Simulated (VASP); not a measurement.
# TiTe2 (Fm-3m) in VASP: further runs, part 2 of 2

VASP 6.6.1.

## 3. Single point, r2SCAN

File POSCAR:

```
TiTe2
1.0
    0.0000000000      3.4401227409      3.4401227409
    3.4401227409      0.0000000000      3.4401227409
    3.4401227409      3.4401227409      0.0000000000
Ti Te
1 2
Direct
    0.0000000000      0.0000000000      0.0000000000
    0.2500000000      0.2500000000      0.2500000000
    0.7500000000      0.7500000000      0.7500000000
```

File INCAR.step1:

```
SYSTEM = TiTe2
PREC = Accurate
ENCUT = 550
ISMEAR = -1
SIGMA = 0.02
LREAL = .FALSE.
LASPH = .TRUE.
NELM = 120
NBANDS = 19
GGA = PE
ALGO = Normal
EDIFF = 1E-5
LWAVE = .TRUE.
LCHARG = .FALSE.
GGA_COMPAT = .FALSE.
```

File INCAR.step2:

```
SYSTEM = TiTe2
PREC = Accurate
ENCUT = 550
EDIFF = 1E-6
ISMEAR = -1
SIGMA = 0.02
LREAL = .FALSE.
LASPH = .TRUE.
NELM = 120
ALGO = Normal
ISIF = 2
LWAVE = .FALSE.
LCHARG = .FALSE.
METAGGA = R2SCAN
LMIXTAU = .TRUE.
NBANDS = 19
ISTART = 1
GGA_COMPAT = .FALSE.
```

File KPOINTS:

```
Automatic mesh
0
G
  6 6 6
  0 0 0
```

Potentials or basis: VASP PAW PBE potentials, release 64 (Ti_sv, Te).

Run with:

```sh
> cat potpaw_PBE.64/Ti_sv/POTCAR potpaw_PBE.64/Te/POTCAR > POTCAR
> cp INCAR.step1 INCAR
> mpirun -np 1 vasp_std > vasp.out
> cp INCAR.step2 INCAR
> mpirun -np 1 vasp_std > vasp.out
```

OUTCAR:

```text
SYSTEM = TiTe2
   PREC = Accurate
   ENCUT = 550
   EDIFF = 1E-6
   ISMEAR = -1
   LREAL = .FALSE.
   LASPH = .TRUE.
   NELM = 120
   ISIF = 2
   METAGGA = R2SCAN
   ISTART = 1

 ion  position               nearest neighbor table
   1  0.000  0.000  0.000-   3 2.98   3 2.98   3 2.98   2 2.98   3 2.98   2 2.98   2 2.98   2 2.98

   2  0.250  0.250  0.250-   1 2.98   1 2.98   1 2.98   1 2.98   3 3.44   3 3.44   3 3.44   3 3.44
                             3 3.44   3 3.44
   3  0.750  0.750  0.750-   1 2.98   1 2.98   1 2.98   1 2.98   2 3.44   2 3.44   2 3.44   2 3.44
                             2 3.44   2 3.44

  LATTYP: Found a face centered cubic cell.
 ALAT       =     6.8802454818

  Lattice vectors:

 A1 = (   0.0000000000,   3.4401227409,   3.4401227409)
 A2 = (   3.4401227409,   0.0000000000,   3.4401227409)
 A3 = (   3.4401227409,   3.4401227409,   0.0000000000)

Analysis of symmetry for initial positions (statically):
=====================================================================
 Subroutine PRICEL returns:
 Original cell was already a primitive cell.

 Routine SETGRP: Setting up the symmetry group for a
 face centered cubic supercell.

 Subroutine GETGRP returns: Found 48 space group operations
 (whereof 48 operations were pure point group operations)
 out of a pool of 48 trial point group operations.

The static configuration has the point symmetry O_h .

Analysis of symmetry for dynamics (positions and initial velocities):
=====================================================================
 Subroutine PRICEL returns:
 Original cell was already a primitive cell.

 Routine SETGRP: Setting up the symmetry group for a
 face centered cubic supercell.

 Subroutine GETGRP returns: Found 48 space group operations
 (whereof 48 operations were pure point group operations)
 out of a pool of 48 trial point group operations.

The dynamic configuration has the point symmetry O_h .

 Subroutine INISYM returns: Found 48 space group operations
 (whereof 48 operations are pure point group operations),
 and found     1 'primitive' translations

----------------------------------------------------------------------------------------

                                     Primitive cell

  volume of cell :      81.4239

  direct lattice vectors                    reciprocal lattice vectors
     0.000000000  3.440122741  3.440122741    -0.145343651  0.145343651  0.145343651
     3.440122741  0.000000000  3.440122741     0.145343651 -0.145343651  0.145343651
     3.440122741  3.440122741  0.000000000     0.145343651  0.145343651 -0.145343651

  length of vectors
     4.865068236  4.865068236  4.865068236     0.251742589  0.251742589  0.251742589

  position of ions in fractional coordinates (direct lattice)
     0.000000000  0.000000000  0.000000000
     0.250000000  0.250000000  0.250000000
     0.750000000  0.750000000  0.750000000

  ion indices of the primitive-cell ions
   primitive index   ion index
                 1           1
                 2           2
                 3           3

----------------------------------------------------------------------------------------

 KPOINTS: Automatic mesh

Automatic generation of k-mesh.
 Grid dimensions read from file:
 generate k-points for:    6    6    6

 Generating k-lattice:

  Cartesian coordinates                     Fractional coordinates (reciprocal lattice)
    -0.024223942  0.024223942  0.024223942     0.166666667  0.000000000  0.000000000
     0.024223942 -0.024223942  0.024223942     0.000000000  0.166666667  0.000000000
     0.024223942  0.024223942 -0.024223942     0.000000000  0.000000000  0.166666667

  Length of vectors
     0.041957098  0.041957098  0.041957098

  Shift w.r.t. Gamma in fractional coordinates (k-lattice)
     0.000000000  0.000000000  0.000000000

 Subroutine IBZKPT returns following result:
 ===========================================

 Found     16 irreducible k-points:

 Following reciprocal coordinates:
            Coordinates               Weight
  0.000000  0.000000  0.000000      1.000000
  0.166667  0.000000  0.000000      8.000000
  0.333333  0.000000  0.000000      8.000000
  0.500000  0.000000  0.000000      4.000000
  0.166667  0.166667  0.000000      6.000000
  0.333333  0.166667  0.000000     24.000000
[... 8 lines left out ...]
 -0.333333  0.333333  0.166667     24.000000
 -0.333333  0.500000  0.166667     12.000000
   k-points           NKPTS =     16   k-points in BZ     NKDIM =     16   number of bands    NBANDS=     19
   number of dos      NEDOS =    301   number of ions     NIONS =      3
   total plane-waves  NPLWV =  64000
   dimension x,y,z NGX =    40 NGY =   40 NGZ =   40
   dimension x,y,z NGXF=    80 NGYF=   80 NGZF=   80
   ions per type =               1   2
   NGX,Y,Z   is equivalent  to a cutoff of  13.67, 13.67, 13.67 a.u.
   NGXF,Y,Z  is equivalent  to a cutoff of  27.34, 27.34, 27.34 a.u.
 SYSTEM =  TiTe2
   PREC   = accura    normal or accurate (medium, high low for compatibility)
   ISTART =      1    job   : 0-new  1-cont  2-samecut
   ICHARG =      0    charge: 1-file 2-atom 10-const
   ISPIN  =      1    spin polarized calculation?
   LNONCOLLINEAR =      F non collinear calculations
   LSORBIT =      F    spin-orbit coupling
   LASPH  =      T    aspherical Exc in radial PAW
   ENCUT  =  550.0 eV  40.42 Ry    6.36 a.u.   9.30  9.30  9.30*2*pi/ulx,y,z
   NELM   =    120;   NELMIN=  2; NELMDL=  0     # of ELM steps
   EDIFF  = 0.1E-05   stopping-criterion for ELM
   LREAL  =      F    real-space projection
   EDIFFG = 0.1E-04   stopping-criterion for IOM
   NSW    =      0    number of steps for IOM
   IBRION =     -1    ionic relax: 0-MD 1-quasi-New 2-CG
   NFREE  =      0    steps in history (QN), initial steepest desc. (CG)
   ISIF   =      2    stress and relaxation
   ISYM   =      2    0-nonsym 1-usesym 2-fastsym
   POTIM  = 0.5000    time-step for ionic-motion
   TEBEG  =    0.0;   TEEND  =   0.0 temperature during run
   PSTRESS=    0.0 pullay stress
   NELECT =      24.0000    total number of electrons
   NUPDOWN=      -1.0000    fix difference up-down
   EMIN   =  10.00;   EMAX   =-10.00  energy-range for DOS
   EFERMI =   0.00;   METHOD = LEGACY
   ISMEAR =    -1;   SIGMA  =   0.02  broadening in eV -4-tet -1-fermi 0-gaus
   EFERMI_NEDOS =   21; number of points for ismear=-14 and -15
   IALGO  =     38    algorithm
   IMIX   =      4    mixing-type and parameters
     AMIX     =   0.40;   BMIX     =  1.00
     AMIX_MAG =   1.60;   BMIX_MAG =  1.00
  volume/ion in A,a.u.               =      27.14       183.16
  Fermi-wavevector in a.u.,A,eV,Ry     =   1.089502  2.058860 16.150310  1.187014
  Thomas-Fermi vector in A             =   2.225706
   LORBIT       =      0    0 simple, 1 ext, 2 COOP (PROOUT), +10 PAW based schemes
   METAGGA = R2SCAN    functional components
   LHFCALC =     F    Hartree Fock is set to
   AEXX    =    0.0000 exact exchange contribution
   IVDW    =     0    specifies the selected vdW correction
   LEPSILON=     F    determine dielectric tensor
   LRPA    =     F    only Hartree local field effects (RPA)
 non-spin polarized calculation
  energy-cutoff  :      550.00
  volume of cell :       81.42
 maximum number of plane-waves:      2421
 NGX is ok and might be reduce to    40

 number of electron      24.0000001 magnetization

 Free energy of the ion-electron system (eV)
  ---------------------------------------------------
  ext. energy  EPLUGINS =         0.00000000
  ---------------------------------------------------
  free energy    TOTEN  =       -64.86491758 eV

  energy without entropy =      -64.85728831  energy(sigma->0) =      -64.86110295

 E-fermi :   7.4224     XC(G=0): -10.2901

 val. band max:        7.4170304440   @ k =  -0.3333   0.3333   0.0000
 cond. band min:       7.4250752139   @ k =  -0.1667   0.1667   0.0000
 fundamental gap:      0.0080447699
 Fermi energy:         7.4223766186

 k-point     1 :       0.0000    0.0000    0.0000
  band No.  band energies     occupation
      1     -52.9883      2.00000
      2     -28.1929      2.00000
      3     -28.1928      2.00000
      4     -28.1928      2.00000
      5      -6.4430      2.00000
      6      -2.3397      2.00000
[... 11 lines left out ...]
     18      10.5453      0.00000
     19      10.5453      0.00000
[... 313 lines left out ...]
      3     -28.1950      2.00000
      4     -28.1943      2.00000
      5      -4.7716      2.00000
      6      -4.2153      2.00000
[... 11 lines left out ...]
     18      10.9360      0.00000
     19      13.0296      0.00000

------------------------ aborting loop because EDIFF is reached ----------------------------------------

  FORCE on cell =-STRESS in cart. coord.  units (eV):
  Direction    XX          YY          ZZ          XY          YZ          ZX
  --------------------------------------------------------------------------------------
  -------------------------------------------------------------------------------------
  Total        0.0612563      0.0612563      0.0612563      0.0000000      0.0000000     -0.0000000
  in kB        1.2053395      1.2053395      1.2053395      0.0000000      0.0000000     -0.0000000
  external PRESSURE =       1.2053395 kB  Pullay stress =       0.0000000 kB

 VOLUME and BASIS-vectors are now :
 -----------------------------------------------------------------------------
  energy-cutoff  :      550.00
  volume of cell :       81.42
      direct lattice vectors                 reciprocal lattice vectors
     0.000000000  3.440122741  3.440122741    -0.145343651  0.145343651  0.145343651
     3.440122741  0.000000000  3.440122741     0.145343651 -0.145343651  0.145343651
     3.440122741  3.440122741  0.000000000     0.145343651  0.145343651 -0.145343651

 POSITION                                       TOTAL-FORCE (eV/Angst)
 -----------------------------------------------------------------------------------
      0.00000      0.00000      0.00000         0.000000     -0.000000     -0.000000
      1.72006      1.72006      1.72006         0.000000     -0.000000     -0.000000
      5.16018      5.16018      5.16018        -0.000000      0.000000      0.000000
 -----------------------------------------------------------------------------------
    total drift:                               -0.000000      0.000000      0.000000

  FREE ENERGIE OF THE ION-ELECTRON SYSTEM (eV)
  ---------------------------------------------------
  free  energy   TOTEN  =       -64.8649175791 eV

  energy  without entropy=      -64.8572883136  energy(sigma->0) =      -64.86110295
```

Run time: 3.9 min. Hardware: 1 thread of AMD EPYC 7R43 (Zen 3), shared host; peak memory 0.23 GiB.

What came out:

```
Free energy            : -64.8649 eV
Pressure               : 0.1 GPa
Band gap on the k mesh : zero (bands 12 and 13 overlap by 0.22 eV)
```

Levels at points of the mesh, in eV from the Fermi level:
| k point | band 8 | band 9 | band 10 | band 11 | band 12 | band 13 | band 14 | band 15 | band 16 | band 17 |
| --- | --- | --- | --- | --- | --- | --- | --- | --- | --- | --- |
| (0.00, 0.00, 0.00) | -4.65 | -4.65 | -0.44 | -0.44 | -0.44 | -0.08 | -0.08 | 2.03 | 2.03 | 2.03 |
| (0.50, 0.00, 0.00) | -3.75 | -3.44 | -2.97 | -2.97 | -2.64 | 0.04 | 0.04 | 0.80 | 2.11 | 2.11 |
| (0.50, 0.50, 0.00) | -4.98 | -4.98 | -1.40 | -1.40 | -0.39 | 0.34 | 0.81 | 1.70 | 2.66 | 2.66 |

Caveat: the structure was generated, so it needn't be the stable form of TiTe2; the PAW data sets were made with another functional, which shifts forces and pressure a little; spin-orbit coupling is left out, which moves the levels of the heavy elements.
